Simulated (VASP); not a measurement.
# PbO2 (P-3m1) in VASP: relaxation of cell and atoms with PBE

Aim: the relaxation of cell and atoms of PbO2 with PBE.

All numbers are computed with VASP 6.6.1; they aren't measurements. Logs are shortened: lines on timing, memory, paths and dates and some standing lists are left out, and cuts for length are marked.

## Step 1: The cell of the first run

Symmetry: P-3m1, No. 164, trigonal system. Conventional cell: a = 3.170 Å, b = 3.170 Å, c = 5.072 Å, α = 90.00°, β = 90.00°, γ = 120.00°. Pb (site symmetry -3m) has 6 O at 2.23 Å within 2.9 Å. O (site symmetry 3m) has 3 Pb at 2.23 Å within 2.9 Å.

## Step 2: Relaxation of cell and atoms, PBE

INCAR

```
SYSTEM = PbO2
PREC     = Accurate       ! precision mode
ENCUT    = 600            ! plane-wave cutoff, eV
EDIFF    = 1E-7           ! SCF threshold, eV
ISMEAR   = -1             ! smearing method
SIGMA    = 0.02           ! smearing width, eV
LREAL    = .FALSE.        ! projectors in reciprocal space
LASPH    = .TRUE.         ! aspherical terms in the spheres
NELM     = 120            ! most SCF steps
ALGO     = Normal         ! electronic algorithm
ISIF     = 3              ! what is computed and relaxed
LWAVE    = .FALSE.        ! write WAVECAR
LCHARG   = .FALSE.        ! write CHGCAR
GGA      = PE             ! functional
IBRION   = 2              ! ionic algorithm
NSW      = 80             ! ionic steps
EDIFFG   = -0.02          ! ionic threshold
GGA_COMPAT= .FALSE.      
NELMIN   = 4
```

KPOINTS

```
regular mesh
0
G
  7 7 4
  0 0 0
```

POSCAR

```
PbO2
1.0
    3.1700000000      0.0000000000      0.0000000000
   -1.5850000000      2.7453005300      0.0000000000
    0.0000000000      0.0000000000      5.0720000000
Pb O
1 2
Direct
    0.0000000000      0.0000000000      0.0000000000
    0.3333333333      0.6666666667      0.2500000000
    0.6666666667      0.3333333333      0.7500000000
```

Potentials or basis: VASP PAW PBE potentials, release 64 (Pb_d, O).

Run with:

```console
$ cat potpaw_PBE.64/Pb_d/POTCAR potpaw_PBE.64/O/POTCAR > POTCAR
$ mpirun -np 1 vasp_std > vasp.out
```

OUTCAR:

```text
SYSTEM = PbO2
   PREC = Accurate
   ENCUT = 600
   EDIFF = 1E-7
   ISMEAR = -1
   LREAL = .FALSE.
   LASPH = .TRUE.
   NELM = 120
   ISIF = 3
   GGA = PE
   IBRION = 2
   NSW = 80
   EDIFFG = -0.02
   NELMIN = 4

 ion  position               nearest neighbor table
   1  0.000  0.000  0.000-   2 2.23   3 2.23   3 2.23   2 2.23   3 2.23   2 2.23
   2  0.333  0.667  0.250-   1 2.23   1 2.23   1 2.23
   3  0.667  0.333  0.750-   1 2.23   1 2.23   1 2.23

  LATTYP: Found a hexagonal cell.
 ALAT       =     3.1700000000
 C/A-ratio  =     1.6000000000

  Lattice vectors:

 A1 = (   3.1700000000,   0.0000000000,   0.0000000000)
 A2 = (  -1.5850000000,   2.7453005300,   0.0000000000)
 A3 = (   0.0000000000,   0.0000000000,   5.0720000000)

Analysis of symmetry for initial positions (statically):
=====================================================================
 Subroutine PRICEL returns:
 Original cell was already a primitive cell.

 Routine SETGRP: Setting up the symmetry group for a
 hexagonal supercell.

 Subroutine GETGRP returns: Found 12 space group operations
 (whereof 12 operations were pure point group operations)
 out of a pool of 24 trial point group operations.

The static configuration has the point symmetry D_3d.

Analysis of symmetry for dynamics (positions and initial velocities):
=====================================================================
 Subroutine PRICEL returns:
 Original cell was already a primitive cell.

 Routine SETGRP: Setting up the symmetry group for a
 hexagonal supercell.

 Subroutine GETGRP returns: Found 12 space group operations
 (whereof 12 operations were pure point group operations)
 out of a pool of 24 trial point group operations.

The dynamic configuration has the point symmetry D_3d.

 Subroutine INISYM returns: Found 12 space group operations
 (whereof 12 operations are pure point group operations),
 and found     1 'primitive' translations

----------------------------------------------------------------------------------------

                                     Primitive cell

  volume of cell :      44.1396

  direct lattice vectors                    reciprocal lattice vectors
     3.170000000  0.000000000  0.000000000     0.315457413  0.182129422  0.000000000
    -1.585000000  2.745300530  0.000000000     0.000000000  0.364258845  0.000000000
     0.000000000  0.000000000  5.072000000     0.000000000  0.000000000  0.197160883

  length of vectors
     3.170000000  3.170000000  5.072000000     0.364258845  0.364258845  0.197160883

  position of ions in fractional coordinates (direct lattice)
     0.000000000  0.000000000  0.000000000
     0.333333333  0.666666667  0.250000000
     0.666666667  0.333333333  0.750000000

  ion indices of the primitive-cell ions
   primitive index   ion index
                 1           1
                 2           2
                 3           3

----------------------------------------------------------------------------------------

 KPOINTS: regular mesh

Automatic generation of k-mesh.
 Grid dimensions read from file:
 generate k-points for:    7    7    4

 Generating k-lattice:

  Cartesian coordinates                     Fractional coordinates (reciprocal lattice)
     0.045065345  0.026018489  0.000000000     0.142857143  0.000000000  0.000000000
     0.000000000  0.052036978  0.000000000     0.000000000  0.142857143  0.000000000
     0.000000000  0.000000000  0.049290221     0.000000000  0.000000000  0.250000000

  Length of vectors
     0.052036978  0.052036978  0.049290221

  Shift w.r.t. Gamma in fractional coordinates (k-lattice)
     0.000000000  0.000000000  0.000000000

 Subroutine IBZKPT returns following result:
 ===========================================

 Found     28 irreducible k-points:

 Following reciprocal coordinates:
            Coordinates               Weight
  0.000000  0.000000  0.000000      1.000000
  0.142857 -0.000000  0.000000      6.000000
  0.285714 -0.000000  0.000000      6.000000
  0.428571 -0.000000  0.000000      6.000000
  0.142857  0.142857  0.000000      6.000000
  0.285714  0.142857  0.000000     12.000000
[... 16 lines left out ...]
  0.285714 -0.000000  0.500000      6.000000
  0.428571 -0.000000  0.500000      6.000000
 [... further k-points ...]
   k-points           NKPTS =     28   k-points in BZ     NKDIM =     28   number of bands    NBANDS=     17
   number of dos      NEDOS =    301   number of ions     NIONS =      3
   total plane-waves  NPLWV =  32928
   dimension x,y,z NGX =    28 NGY =   28 NGZ =   42
   dimension x,y,z NGXF=    56 NGYF=   56 NGZF=   84
   ions per type =               1   2
   NGX,Y,Z   is equivalent  to a cutoff of  14.68, 14.68, 13.77 a.u.
   NGXF,Y,Z  is equivalent  to a cutoff of  29.37, 29.37, 27.53 a.u.
 SYSTEM =  PbO2
   PREC   = accura    normal or accurate (medium, high low for compatibility)
   ISTART =      0    job   : 0-new  1-cont  2-samecut
   ICHARG =      2    charge: 1-file 2-atom 10-const
   ISPIN  =      1    spin polarized calculation?
   LNONCOLLINEAR =      F non collinear calculations
   LSORBIT =      F    spin-orbit coupling
   LASPH  =      T    aspherical Exc in radial PAW
   ENCUT  =  600.0 eV  44.10 Ry    6.64 a.u.   6.33  6.33 10.13*2*pi/ulx,y,z
   NELM   =    120;   NELMIN=  4; NELMDL= -5     # of ELM steps
   EDIFF  = 0.1E-06   stopping-criterion for ELM
   LREAL  =      F    real-space projection
   EDIFFG = -.2E-01   stopping-criterion for IOM
   NSW    =     80    number of steps for IOM
   IBRION =      2    ionic relax: 0-MD 1-quasi-New 2-CG
   NFREE  =      1    steps in history (QN), initial steepest desc. (CG)
   ISIF   =      3    stress and relaxation
   ISYM   =      2    0-nonsym 1-usesym 2-fastsym
   POTIM  = 0.5000    time-step for ionic-motion
   TEBEG  =    0.0;   TEEND  =   0.0 temperature during run
   PSTRESS=    0.0 pullay stress
   NELECT =      26.0000    total number of electrons
   NUPDOWN=      -1.0000    fix difference up-down
   EMIN   =  10.00;   EMAX   =-10.00  energy-range for DOS
   EFERMI =   0.00;   METHOD = LEGACY
   ISMEAR =    -1;   SIGMA  =   0.02  broadening in eV -4-tet -1-fermi 0-gaus
   EFERMI_NEDOS =   21; number of points for ismear=-14 and -15
   IALGO  =     38    algorithm
   IMIX   =      4    mixing-type and parameters
     AMIX     =   0.40;   BMIX     =  1.00
     AMIX_MAG =   1.60;   BMIX_MAG =  1.00
  volume/ion in A,a.u.               =      14.71        99.29
  Fermi-wavevector in a.u.,A,eV,Ry     =   1.372323  2.593315 25.623466  1.883272
  Thomas-Fermi vector in A             =   2.497941
   LORBIT       =      0    0 simple, 1 ext, 2 COOP (PROOUT), +10 PAW based schemes
   GGA     = PE    functional components
   LHFCALC =     F    Hartree Fock is set to
   AEXX    =    0.0000 exact exchange contribution
   IVDW    =     0    specifies the selected vdW correction
   LEPSILON=     F    determine dielectric tensor
   LRPA    =     F    only Hartree local field effects (RPA)
 conjugate gradient relaxation of ions
 non-spin polarized calculation
  energy-cutoff  :      600.00
  volume of cell :       44.14
 maximum number of plane-waves:      1496
 NGX is ok and might be reduce to    28

--------------------------------------- Ionic step        1  -------------------------------------------

 number of electron      26.0000003 magnetization

 Free energy of the ion-electron system (eV)
  ---------------------------------------------------
  ext. energy  EPLUGINS =         0.00000000
  ---------------------------------------------------
  free energy    TOTEN  =       -15.07396349 eV

  energy without entropy =      -15.07396349  energy(sigma->0) =      -15.07396349

 E-fermi :   3.7218     XC(G=0): -10.3237

 val. band max:        3.2994703913   @ k =   0.0000   0.0000   0.5000
 cond. band min:       4.4151971422   @ k =   0.0000   0.0000   0.0000
 fundamental gap:      1.1157267509
 Fermi energy:         3.7217791855

 k-point     1 :       0.0000    0.0000    0.0000
  band No.  band energies     occupation
      1     -14.6950      2.00000
      2     -12.9842      2.00000
      3     -12.1309      2.00000
      4     -12.1309      2.00000
      5     -11.9251      2.00000
      6     -11.5982      2.00000
[... 457 lines left out ...]
      4     -11.7622      2.00000
      5     -11.5316      2.00000
      6     -11.4785      2.00000
[... 9 lines left out ...]
     16      13.1846      0.00000
     17      14.4890      0.00000

 [... further k-points ...]

------------------------ aborting loop because EDIFF is reached ----------------------------------------

  FORCE on cell =-STRESS in cart. coord.  units (eV):
  Direction    XX          YY          ZZ          XY          YZ          ZX
  --------------------------------------------------------------------------------------
  -------------------------------------------------------------------------------------
  Total        4.9848555      4.9848555     -2.1067935     -0.0000000      0.0000000      0.0000000
  in kB      180.9400687    180.9400687    -76.4722995     -0.0000000      0.0000000      0.0000000
  external PRESSURE =      95.1359460 kB  Pullay stress =       0.0000000 kB
[... 92 lines left out ...]
  FREE ENERGIE OF THE ION-ELECTRON SYSTEM (eV)
  ---------------------------------------------------
  free  energy   TOTEN  =       -15.5025446345 eV

  energy  without entropy=      -15.5025446076  energy(sigma->0) =      -15.50254462

[... ionic steps 4 to 14 ...]

--------------------------------------- Ionic step       15  -------------------------------------------

 number of electron      26.0000003 magnetization

------------------------ aborting loop because EDIFF is reached ----------------------------------------
[... 69 lines left out ...]
--------------------------------------- Ionic step       17  -------------------------------------------

 number of electron      26.0000003 magnetization

 Free energy of the ion-electron system (eV)
  ---------------------------------------------------
  ext. energy  EPLUGINS =         0.00000000
  ---------------------------------------------------
  free energy    TOTEN  =       -15.63530871 eV

  energy without entropy =      -15.63530871  energy(sigma->0) =      -15.63530871

 E-fermi :   2.2975     XC(G=0):  -9.3635

 val. band max:        1.8926872889   @ k =   0.2857   0.2857   0.5000
 cond. band min:       2.6524321337   @ k =   0.0000   0.0000   0.0000
 fundamental gap:      0.7597448448
 Fermi energy:         2.2974959941

 k-point     1 :       0.0000    0.0000    0.0000
  band No.  band energies     occupation
      1     -15.8109      2.00000
      2     -14.0028      2.00000
      3     -13.3168      2.00000
      4     -13.3168      2.00000
      5     -13.0472      2.00000
      6     -13.0125      2.00000
[... 457 lines left out ...]
      4     -13.1570      2.00000
      5     -12.9643      2.00000
      6     -12.8680      2.00000
[... 9 lines left out ...]
     16      10.9083      0.00000
     17      13.4051      0.00000

 [... further k-points ...]

------------------------ aborting loop because EDIFF is reached ----------------------------------------

  FORCE on cell =-STRESS in cart. coord.  units (eV):
  Direction    XX          YY          ZZ          XY          YZ          ZX
  --------------------------------------------------------------------------------------
  -------------------------------------------------------------------------------------
  Total        0.0531418      0.0531418     -0.0192839      0.0000000     -0.0000000      0.0000000
  in kB        1.6498224      1.6498224     -0.5986802      0.0000000     -0.0000000      0.0000000
  external PRESSURE =       0.9003215 kB  Pullay stress =       0.0000000 kB
[... 18 lines left out ...]
  FREE ENERGIE OF THE ION-ELECTRON SYSTEM (eV)
  ---------------------------------------------------
  free  energy   TOTEN  =       -15.6353087142 eV

  energy  without entropy=      -15.6353087140  energy(sigma->0) =      -15.63530871

 reached required accuracy - stopping structural energy minimisation
```

Wall time 6.6 min (1 thread of Intel Xeon 8481C, shared host); peak memory 0.2 GiB.

Results:

```yaml
Free_energy: -15.6353 eV
Relaxed_volume: 17.20 Å³/atom
Relaxed_cell: a = 3.415 Å, b = 3.415 Å, c = 5.109 Å, α = 90.00°, β = 90.00°, γ = 120.00°
Space_group_after_relaxing_to_0.1_Å: P-3m1 (No. 164)
Energy_gained_by_relaxing: 187.1 meV/atom
Ionic_steps: 17
Pressure_after_relaxing: 0.1 GPa
Largest_force_after_relaxing: 0.017 eV/Å
Band_gap_on_the_k_mesh: 0.76 eV (least direct gap 0.94 eV)
```

Forces in eV/Å, atoms in the order of the input:
```
Pb   0.000  0.000  0.000
O    0.000  0.000 -0.017
O    0.000  0.000  0.017
```

Stress tensor (GPa, compression positive):
```
 0.16  0.00  0.00
 0.00  0.16  0.00
 0.00  0.00 -0.06
```

The path:
```tsv
step	energy change (eV)	largest force (eV/Å)	pressure (GPa)	volume (Å³)
1	0.0000	1.0194	9.51	44.14
2	-0.4282	1.0774	-5.60	49.76
3	-0.4286	1.0823	-4.95	49.42
4	-0.5480	0.0799	0.57	47.33
5	-0.5480	0.0658	0.65	47.30
6	-0.5494	0.0680	0.07	47.66
7	-0.5496	0.0690	-0.19	47.82
8	-0.5508	0.0321	0.00	47.95
9	-0.5527	0.0804	0.60	48.35
10	-0.5537	0.0707	0.45	48.56
11	-0.5560	0.0423	0.07	49.19
12	-0.5582	0.0117	-0.64	50.45
13	-0.5597	0.0005	-0.33	50.65
14	-0.5609	0.0358	0.50	51.15
15	-0.5610	0.0298	0.36	51.06
16	-0.5613	0.0026	0.21	51.38
17	-0.5613	0.0166	0.09	51.61
```

Final structure:
```yaml
crystal:
  lattice:
    - [3.41540, 0.00000, 0.00000]
    - [-1.70770, 2.95782, 0.00000]
    - [0.00000, 0.00000, 5.10853]
  atoms:
    - { symbol: Pb, position: [0.00000, 0.00000, 0.00000] }
    - { symbol: O, position: [0.33333, 0.66667, 0.20865] }
    - { symbol: O, position: [0.66667, 0.33333, 0.79135] }
```

Caveat: the volume moved by over 15 % at a fixed basis, so the end points are rough; spin-orbit coupling is left out, which moves the levels of the heavy elements. A k mesh can miss the band edges.
